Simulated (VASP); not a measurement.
# Ti7Al24 (a cell with a defect) in VASP: a series of runs, part 2 of 4

VASP 6.6.1.

### 3 Single point, PBE

INCAR reads:

```
SYSTEM = Ti7Al24
ALGO     = Normal         ! electronic algorithm
EDIFF    = 1E-6           ! SCF threshold, eV
ENCUT    = 400            ! plane-wave cutoff, eV
GGA      = PE             ! functional
GGA_COMPAT= .False.      
ISIF     = 2              ! what is computed and relaxed
ISMEAR   = 1              ! smearing method
LASPH    = .True.         ! aspherical terms in the spheres
LCHARG   = .False.        ! write CHGCAR
LREAL    = Auto         
LWAVE    = .False.        ! write WAVECAR
NBANDS   = 99             ! bands
NELM     = 120            ! most SCF steps
PREC     = Accurate       ! precision mode
SIGMA    = 0.1            ! smearing width, eV
```

KPOINTS reads:

```
k-points
0
Gamma
  1 1 1
  0 0 0
```

POSCAR reads:

```
Ti7Al24
1.0
    7.6895028900      0.0000000000      0.0000000000
    0.0000000000      7.6895028900      0.0000000000
    0.0000000000      0.0000000000      8.6237151300
Ti Al
7 24
Direct
    0.0027419198      0.0029165735     -0.0001421661
    0.0027481620      0.4972236898     -0.0001939999
    0.2498766211      0.7500731949      0.4998250679
    0.4970278384      0.0029359505     -0.0001960872
    0.7498688904      0.2500685711      0.4998214731
    0.4970201656      0.4972095147     -0.0001444853
    0.7498861867      0.7500741052      0.4997948025
    0.0064599755      0.0066499747      0.4997898162
    0.2498793521      0.2500688312     -0.0001615313
   -0.0113804496      0.2501139576      0.2501773270
    0.2499018503     -0.0112195809      0.7494688661
   -0.0113370138      0.2500391804      0.7494412678
    0.2498736300     -0.0112150293      0.2501670066
    0.0063917006      0.4935554423      0.4997798437
    0.2498904061      0.7500721545     -0.0001695325
   -0.0045506193      0.7500778766      0.2485758131
    0.2498539928      0.5113508710      0.7494674746
   -0.0045391751      0.7500582395      0.7510590160
    0.2498867648      0.5113424179      0.2501741961
    0.4933668736      0.0065777984      0.4997836704
    0.7498915187      0.2500755936     -0.0001725474
    0.5111339519      0.2500208437      0.2502004029
    0.7498701909     -0.0043424133      0.7510568128
    0.5111305706      0.2500970515      0.7494420795
    0.7498920389     -0.0043589294      0.2485847419
    0.4933177156      0.4935109661      0.4997973536
    0.7498766933      0.7500647418     -0.0001624590
    0.5043246690      0.7500530376      0.2485900760
    0.7499060840      0.5044782550      0.7510607554
    0.5043107540      0.7500768362      0.7510513627
    0.7498600472      0.5044876184      0.2485816110
```

Potentials or basis: VASP PAW PBE potentials, release 64 (Ti_sv, Al).

Launch:

```sh
$ cat potpaw_PBE.64/Ti_sv/POTCAR potpaw_PBE.64/Al/POTCAR > POTCAR
$ mpirun -np 1 vasp_gam > vasp.out
```

OUTCAR:

```text
SYSTEM = Ti7Al24
   EDIFF = 1E-6
   ENCUT = 400
   GGA = PE
   ISIF = 2
   ISMEAR = 1
   LASPH = .True.
   LREAL = Auto
   NELM = 120
   PREC = Accurate

 ion  position               nearest neighbor table
   1  0.003  0.003  1.000-   9 2.69  15 2.72  21 2.72  27 2.75  13 2.88  10 2.88  12 2.88  11 2.88
                            16 2.90  25 2.90  18 2.90  23 2.90
   2  0.003  0.497  1.000-   9 2.69  15 2.72  21 2.72  27 2.75  17 2.88  10 2.88  19 2.88  12 2.88
                            18 2.90  29 2.90  16 2.90  31 2.90
   3  0.250  0.750  0.500-  20 2.72   8 2.72  14 2.72  26 2.72  11 2.83  17 2.83  13 2.83  19 2.83
                            18 2.92  30 2.92  16 2.92  28 2.92
   4  0.497  0.003  1.000-   9 2.69  15 2.72  21 2.72  27 2.75  11 2.88  22 2.88  13 2.88  24 2.88
                            23 2.90  30 2.90  25 2.90  28 2.90
   5  0.750  0.250  0.500-  20 2.72  26 2.72  14 2.72   8 2.72  22 2.83  24 2.83  10 2.83  12 2.83
                            23 2.92  29 2.92  31 2.92  25 2.92
   6  0.497  0.497  1.000-   9 2.69  15 2.72  21 2.72  27 2.75  19 2.88  22 2.88  24 2.88  17 2.88
                            31 2.90  28 2.90  30 2.90  29 2.90
   7  0.750  0.750  0.500-  20 2.79  14 2.79  26 2.79   8 2.79  28 2.87  25 2.87  16 2.87  31 2.87
                            30 2.87  18 2.87  23 2.87  29 2.87
   8  0.006  0.007  0.500-   3 2.72   5 2.72   7 2.79  13 2.86  12 2.86  10 2.86  11 2.86  25 2.93
[... 366 lines left out ...]
 [bands above 90 left out]

------------------------ aborting loop because EDIFF is reached ----------------------------------------

  FORCE on cell =-STRESS in cart. coord.  units (eV):
  Direction    XX          YY          ZZ          XY          YZ          ZX
  --------------------------------------------------------------------------------------
  -------------------------------------------------------------------------------------
  Total       -6.0091109     -6.0100822      3.0187640     -0.0068680      0.0012389     -0.0003713
  in kB      -18.8812120    -18.8842641      9.4852506     -0.0215799      0.0038927     -0.0011666
  external PRESSURE =      -9.4267418 kB  Pullay stress =       0.0000000 kB

 VOLUME and BASIS-vectors are now :
 -----------------------------------------------------------------------------
  energy-cutoff  :      400.00
  volume of cell :      509.91
      direct lattice vectors                 reciprocal lattice vectors
     7.689502890  0.000000000  0.000000000     0.130047418  0.000000000  0.000000000
     0.000000000  7.689502890  0.000000000     0.000000000  0.130047418  0.000000000
     0.000000000  0.000000000  8.623715130     0.000000000  0.000000000  0.115959303

 POSITION                                       TOTAL-FORCE (eV/Angst)
 -----------------------------------------------------------------------------------
      0.02108      0.02243      8.62249        -0.009269     -0.008614     -0.001900
      0.02113      3.82340      8.62204        -0.009589      0.008423      0.000696
      1.92143      5.76769      4.31035         0.000207     -0.000342     -0.000940
      3.82190      0.02258      8.62202         0.008867     -0.009884      0.001019
      5.76612      1.92290      4.31032         0.001345      0.000072     -0.000400
      3.82184      3.82329      8.62247         0.009635      0.008831     -0.001268
[... 23 lines left out ...]
      3.87790      5.76772      6.47685        -0.001419     -0.001065     -0.000292
      5.76605      3.87926      2.14370        -0.000212     -0.001199      0.000634
 -----------------------------------------------------------------------------------
    total drift:                               -0.001863      0.000313     -0.002024

  FREE ENERGIE OF THE ION-ELECTRON SYSTEM (eV)
  ---------------------------------------------------
  free  energy   TOTEN  =      -151.9240848661 eV

  energy  without entropy=     -151.9011446290  energy(sigma->0) =     -151.91643812
```

stdout:

```text
POSCAR found type information on POSCAR TiAl
 POSCAR found :  2 types and      31 ions
 scaLAPACK will be used
 LDA part: xc-table for (Slater+PW92), standard interpolation
 POSCAR, INCAR and KPOINTS ok, starting setup
 FFT: planning ... GRIDC
 FFT: planning ... GRID_SOFT
 FFT: planning ... GRID
 WAVECAR not read
 entering main loop
```

Run time: 99 s. Hardware: 1 thread of Intel Xeon (Emerald Rapids), shared host; peak memory 0.34 GiB.

What came out:

| Item | Value |
| --- | --- |
| Free energy | -151.9241 eV |
| Pressure | -0.9 GPa |
| Largest force | 0.025 eV/Å |

Forces on the atoms (eV/Å):
```
Ti  -0.009 -0.009 -0.002
Ti  -0.010  0.008  0.001
Ti   0.000  0.000 -0.001
Ti   0.009 -0.010  0.001
Ti   0.001  0.000  0.000
Ti   0.010  0.009 -0.001
Ti   0.000  0.000  0.001
Al   0.012  0.012  0.001
Al   0.001  0.000 -0.001
Al   0.023 -0.002  0.006
Al   0.000  0.024 -0.006
Al   0.021  0.001 -0.005
Al   0.001  0.024  0.006
Al   0.014 -0.013  0.001
Al   0.001  0.000 -0.001
Al   0.001  0.000  0.002
Al   0.002 -0.023 -0.006
Al   0.001  0.001 -0.002
Al   0.001 -0.024  0.006
Al  -0.014  0.013  0.001
Al  -0.002  0.000 -0.001
Al  -0.023  0.002  0.004
Al   0.000  0.002 -0.001
Al  -0.023  0.000 -0.004
Al   0.000  0.002  0.001
Al  -0.013 -0.012  0.001
Al  -0.002  0.000 -0.001
Al  -0.002  0.000  0.000
Al  -0.001 -0.001 -0.001
Al  -0.001 -0.001  0.000
Al   0.000 -0.001  0.001
```

Stress tensor (GPa, compression positive):
```
-1.89  0.00  0.00
 0.00 -1.89  0.00
 0.00  0.00  0.95
```

Caveat: the k points lie up to 0.82 Å⁻¹ apart, too coarse for converged energies, forces and pressures.

### 4 Single point, PBE

INCAR reads:

```
PREC = Accurate ; ENCUT = 400
EDIFF = 1E-6 ; ISMEAR = 1
SIGMA = 0.1 ; LREAL = Auto
LASPH = T ; NELM = 120
ALGO = Normal ; ISIF = 2
LWAVE = F ; LCHARG = F
GGA = PE ; NBANDS = 99
GGA_COMPAT = F
```

KPOINTS reads:

```
Automatic mesh
0
Gamma
  1 1 1
```

POSCAR reads:

```
Ti7Al24
1.0
    7.6895028900      0.0000000000      0.0000000000
    0.0000000000      7.6895028900      0.0000000000
    0.0000000000      0.0000000000      8.6237151300
Ti Al
7 24
Direct
    0.0027419220      0.0029165328     -0.0001421140
    0.0027481354      0.4972237492     -0.0001940126
    0.2498766679      0.7500731709      0.4998250430
    0.4970278186      0.0029359000     -0.0001960469
    0.7498688347      0.2500685284      0.4998215273
    0.4970201310      0.4972095205     -0.0001445399
    0.7498862086      0.7500741035      0.4997947838
    0.0064600287      0.0066500159      0.4997898441
    0.2498794028      0.2500687698     -0.0001615776
   -0.0113805050      0.2501139560      0.2501772685
    0.2499018824     -0.0112195678      0.7494688861
   -0.0113370165      0.2500391913      0.7494412570
    0.2498736866     -0.0112150606      0.2501670341
    0.0063917234      0.4935553845      0.4997797908
    0.2498903891      0.7500721318     -0.0001694830
   -0.0045506565      0.7500778933      0.2485757570
    0.2498539872      0.5113508576      0.7494674316
   -0.0045391442      0.7500582784      0.7510590583
    0.2498867116      0.5113424657      0.2501742461
    0.4933668389      0.0065778638      0.4997837128
    0.7498914940      0.2500756116     -0.0001725640
    0.5111339705      0.2500208456      0.2502003908
    0.7498701807     -0.0043424623      0.7510568583
    0.5111305454      0.2500970970      0.7494421059
    0.7498919876     -0.0043589133      0.2485847566
    0.4933177690      0.4935109118      0.4997973252
    0.7498767159      0.7500647816     -0.0001624477
    0.5043246299      0.7500530339      0.2485900845
    0.7499060153      0.5044782897      0.7510607446
    0.5043107944      0.7500768490      0.7510513173
    0.7498600625      0.5044876491      0.2485815929
```

Potentials or basis: VASP PAW PBE potentials, release 64 (Ti_sv, Al).

Launch:

```sh
$ cat potpaw_PBE.64/Ti_sv/POTCAR potpaw_PBE.64/Al/POTCAR > POTCAR
$ mpirun -np 1 vasp_gam > vasp.out
```

OUTCAR:

```text
PREC = Accurate
   ENCUT = 400
   EDIFF = 1E-6
   ISMEAR = 1
   LREAL = Auto
   LASPH = T
   NELM = 120
   ISIF = 2
   GGA = PE

 ion  position               nearest neighbor table
   1  0.003  0.003  1.000-   9 2.69  15 2.72  21 2.72  27 2.75  13 2.88  10 2.88  12 2.88  11 2.88
                            16 2.90  25 2.90  18 2.90  23 2.90
   2  0.003  0.497  1.000-   9 2.69  15 2.72  21 2.72  27 2.75  17 2.88  10 2.88  19 2.88  12 2.88
                            18 2.90  29 2.90  16 2.90  31 2.90
   3  0.250  0.750  0.500-  20 2.72   8 2.72  14 2.72  26 2.72  11 2.83  17 2.83  13 2.83  19 2.83
                            18 2.92  30 2.92  16 2.92  28 2.92
   4  0.497  0.003  1.000-   9 2.69  15 2.72  21 2.72  27 2.75  11 2.88  22 2.88  13 2.88  24 2.88
                            23 2.90  30 2.90  25 2.90  28 2.90
   5  0.750  0.250  0.500-  20 2.72  26 2.72  14 2.72   8 2.72  22 2.83  24 2.83  10 2.83  12 2.83
                            23 2.92  29 2.92  31 2.92  25 2.92
   6  0.497  0.497  1.000-   9 2.69  15 2.72  21 2.72  27 2.75  19 2.88  22 2.88  24 2.88  17 2.88
                            31 2.90  28 2.90  30 2.90  29 2.90
   7  0.750  0.750  0.500-  20 2.79  14 2.79  26 2.79   8 2.79  28 2.87  25 2.87  16 2.87  31 2.87
                            30 2.87  18 2.87  23 2.87  29 2.87
   8  0.006  0.007  0.500-   3 2.72   5 2.72   7 2.79  13 2.86  12 2.86  10 2.86  11 2.86  25 2.93
                            16 2.93  23 2.93  18 2.93
   9  0.250  0.250  1.000-   4 2.69   6 2.69   2 2.69   1 2.69  10 2.95  19 2.95  13 2.95  22 2.95
[... 31 lines left out ...]
  25  0.750  0.996  0.249-  16 2.67  28 2.67  22 2.68  10 2.68  27 2.86   7 2.87   1 2.90   4 2.90
                            21 2.90   5 2.92  20 2.93   8 2.93
  26  0.493  0.494  0.500-   5 2.72   3 2.72   7 2.79  19 2.86  24 2.86  22 2.86  17 2.86  28 2.93
                            31 2.93  30 2.93  29 2.93
  27  0.750  0.750  1.000-   6 2.75   2 2.75   1 2.75   4 2.75  28 2.86  16 2.86  31 2.86  25 2.86
                            30 2.86  18 2.86  29 2.86  23 2.86
  28  0.504  0.750  0.249-  31 2.67  25 2.67  19 2.68  13 2.68  27 2.86   7 2.87   6 2.90   4 2.90
                            15 2.90   3 2.92  20 2.93  26 2.93
  29  0.750  0.504  0.751-  18 2.67  30 2.67  24 2.68  12 2.68  27 2.86   7 2.87   2 2.90   6 2.90
                            21 2.90   5 2.92  14 2.93  26 2.93
  30  0.504  0.750  0.751-  23 2.67  29 2.67  11 2.68  17 2.68  27 2.86   7 2.87   4 2.90   6 2.90
                            15 2.90   3 2.92  20 2.93  26 2.93
  31  0.750  0.504  0.249-  28 2.67  16 2.67  10 2.68  22 2.68  27 2.86   7 2.87   6 2.90   2 2.90
                            21 2.90   5 2.92  14 2.93  26 2.93

  LATTYP: Found a simple tetragonal cell.
 ALAT       =     7.6895028900
 C/A-ratio  =     1.1214918901

  Lattice vectors:

 A1 = (   7.6895028900,   0.0000000000,   0.0000000000)
 A2 = (   0.0000000000,   7.6895028900,   0.0000000000)
 A3 = (   0.0000000000,   0.0000000000,   8.6237151300)

Analysis of symmetry for initial positions (statically):
=====================================================================
 Subroutine PRICEL returns:
 Original cell was already a primitive cell.

 Routine SETGRP: Setting up the symmetry group for a
 simple tetragonal supercell.

 Subroutine GETGRP returns: Found  1 space group operations
 (whereof  1 operations were pure point group operations)
 out of a pool of 16 trial point group operations.

The static configuration has the point symmetry C_1 .

Analysis of symmetry for dynamics (positions and initial velocities):
=====================================================================
 Subroutine PRICEL returns:
 Original cell was already a primitive cell.

 Routine SETGRP: Setting up the symmetry group for a
 simple tetragonal supercell.

[... 121 lines left out ...]
   number of dos      NEDOS =    301   number of ions     NIONS =     31
   total plane-waves  NPLWV = 140000
   dimension x,y,z NGX =    50 NGY =   50 NGZ =   56
   dimension x,y,z NGXF=   100 NGYF=  100 NGZF=  112
   ions per type =               7  24
   NGX,Y,Z   is equivalent  to a cutoff of  10.81, 10.81, 10.80 a.u.
   NGXF,Y,Z  is equivalent  to a cutoff of  21.62, 21.62, 21.59 a.u.
 SYSTEM =  unknown system
   PREC   = accura    normal or accurate (medium, high low for compatibility)
   ISTART =      0    job   : 0-new  1-cont  2-samecut
   ICHARG =      2    charge: 1-file 2-atom 10-const
   ISPIN  =      1    spin polarized calculation?
   LNONCOLLINEAR =      F non collinear calculations
   LSORBIT =      F    spin-orbit coupling
   LASPH  =      T    aspherical Exc in radial PAW
   ENCUT  =  400.0 eV  29.40 Ry    5.42 a.u.  12.54 12.54 14.06*2*pi/ulx,y,z
   NELM   =    120;   NELMIN=  2; NELMDL= -5     # of ELM steps
   EDIFF  = 0.1E-05   stopping-criterion for ELM
   LREAL  =      T    real-space projection
   EDIFFG = 0.1E-04   stopping-criterion for IOM
   NSW    =      0    number of steps for IOM
[... 5 lines left out ...]
   TEBEG  =    0.0;   TEEND  =   0.0 temperature during run
   PSTRESS=    0.0 pullay stress
   NELECT =     156.0000    total number of electrons
   NUPDOWN=      -1.0000    fix difference up-down
   EMIN   =  10.00;   EMAX   =-10.00  energy-range for DOS
   EFERMI =   0.00;   METHOD = LEGACY
   ISMEAR =     1;   SIGMA  =   0.10  broadening in eV -4-tet -1-fermi 0-gaus
   EFERMI_NEDOS =   21; number of points for ismear=-14 and -15
   IALGO  =     38    algorithm
   IMIX   =      4    mixing-type and parameters
     AMIX     =   0.40;   BMIX     =  1.00
     AMIX_MAG =   1.60;   BMIX_MAG =  1.00
  volume/ion in A,a.u.               =      16.45       111.00
  Fermi-wavevector in a.u.,A,eV,Ry     =   1.103111  2.084578 16.556315  1.216855
  Thomas-Fermi vector in A             =   2.239565
   LORBIT       =      0    0 simple, 1 ext, 2 COOP (PROOUT), +10 PAW based schemes
   GGA     = PE    functional components
   LHFCALC =     F    Hartree Fock is set to
   AEXX    =    0.0000 exact exchange contribution
   IVDW    =     0    specifies the selected vdW correction
   LEPSILON=     F    determine dielectric tensor
   LRPA    =     F    only Hartree local field effects (RPA)
 non-spin polarized calculation
 Methfessel and Paxton  Order N= 1 SIGMA  =   0.10
  energy-cutoff  :      400.00
  volume of cell :      509.91
 maximum number of plane-waves:      4643
 NGX is ok and might be reduce to    50
   NGX = 25   NGY = 25   NGZ = 29

 number of electron     156.0000014 magnetization

 Free energy of the ion-electron system (eV)
  ---------------------------------------------------
  ext. energy  EPLUGINS =         0.00000000
  ---------------------------------------------------
  free energy    TOTEN  =      -151.92408488 eV

  energy without entropy =     -151.90114457  energy(sigma->0) =     -151.91643811

 E-fermi :   8.0952     XC(G=0): -10.5123

 val. band max:        8.0615116013   @ k =   0.0000   0.0000   0.0000
 cond. band min:       8.1249201526   @ k =   0.0000   0.0000   0.0000
 fundamental gap:      0.0634085513
 Fermi energy:         8.0951784892

 k-point     1 :       0.0000    0.0000    0.0000
  band No.  band energies     occupation
      1     -48.4834      2.00000
      2     -48.4821      2.00000
      3     -48.4813      2.00000
      4     -48.4801      2.00000
      5     -48.3545      2.00000
      6     -48.3544      2.00000
[... 82 lines left out ...]
     89       9.7942     -0.00000
     90       9.7944     -0.00000
 [bands above 90 left out]

------------------------ aborting loop because EDIFF is reached ----------------------------------------

  FORCE on cell =-STRESS in cart. coord.  units (eV):
  Direction    XX          YY          ZZ          XY          YZ          ZX
  --------------------------------------------------------------------------------------
  -------------------------------------------------------------------------------------
  Total       -6.0091202     -6.0100890      3.0187611     -0.0068685      0.0012331     -0.0003674
  in kB      -18.8812414    -18.8842854      9.4852417     -0.0215814      0.0038745     -0.0011545
  external PRESSURE =      -9.4267617 kB  Pullay stress =       0.0000000 kB

 VOLUME and BASIS-vectors are now :
 -----------------------------------------------------------------------------
  energy-cutoff  :      400.00
  volume of cell :      509.91
      direct lattice vectors                 reciprocal lattice vectors
     7.689502890  0.000000000  0.000000000     0.130047418  0.000000000  0.000000000
     0.000000000  7.689502890  0.000000000     0.000000000  0.130047418  0.000000000
     0.000000000  0.000000000  8.623715130     0.000000000  0.000000000  0.115959303

 POSITION                                       TOTAL-FORCE (eV/Angst)
 -----------------------------------------------------------------------------------
      0.02108      0.02243      8.62249        -0.009269     -0.008610     -0.001905
      0.02113      3.82340      8.62204        -0.009587      0.008417      0.000697
      1.92143      5.76769      4.31035         0.000202     -0.000340     -0.000937
      3.82190      0.02258      8.62202         0.008869     -0.009881      0.001017
      5.76612      1.92290      4.31032         0.001351      0.000076     -0.000405
      3.82184      3.82329      8.62247         0.009637      0.008832     -0.001263
[... 23 lines left out ...]
      3.87790      5.76772      6.47685        -0.001423     -0.001066     -0.000291
      5.76605      3.87926      2.14370        -0.000214     -0.001200      0.000634
 -----------------------------------------------------------------------------------
    total drift:                               -0.001864      0.000314     -0.002024

  FREE ENERGIE OF THE ION-ELECTRON SYSTEM (eV)
  ---------------------------------------------------
  free  energy   TOTEN  =      -151.9240848824 eV

  energy  without entropy=     -151.9011445737  energy(sigma->0) =     -151.91643811
```

Wall time 77 s (1 thread of Intel Xeon (Emerald Rapids), shared host); peak memory 0.33 GiB.

What came out:

| Quantity | Value |
| --- | --- |
| Free energy | -151.9241 eV |
| Pressure | -0.9 GPa |
| Largest force | 0.025 eV/Å |

Forces in eV/Å, atoms in the order of the input:
```
Ti  -0.009 -0.009 -0.002
Ti  -0.010  0.008  0.001
Ti   0.000  0.000 -0.001
Ti   0.009 -0.010  0.001
Ti   0.001  0.000  0.000
Ti   0.010  0.009 -0.001
Ti   0.000  0.000  0.001
Al   0.012  0.012  0.001
Al   0.001  0.000 -0.001
Al   0.023 -0.002  0.006
Al   0.000  0.024 -0.006
Al   0.021  0.001 -0.005
Al   0.001  0.024  0.006
Al   0.014 -0.013  0.001
Al   0.001  0.000 -0.001
Al   0.001  0.000  0.002
Al   0.002 -0.023 -0.006
Al   0.001  0.001 -0.002
Al   0.001 -0.024  0.006
Al  -0.014  0.013  0.001
Al  -0.002  0.000 -0.001
Al  -0.023  0.002  0.004
Al   0.000  0.002 -0.001
Al  -0.023 -0.001 -0.004
Al   0.000  0.002  0.001
Al  -0.013 -0.012  0.001
Al  -0.002  0.000 -0.001
Al  -0.002  0.000  0.000
Al  -0.001 -0.001 -0.001
Al  -0.001 -0.001  0.000
Al   0.000 -0.001  0.001
```

Caveat: the k points lie up to 0.82 Å⁻¹ apart, too coarse for converged energies, forces and pressures.

(Part 2 of 4 ends here.)
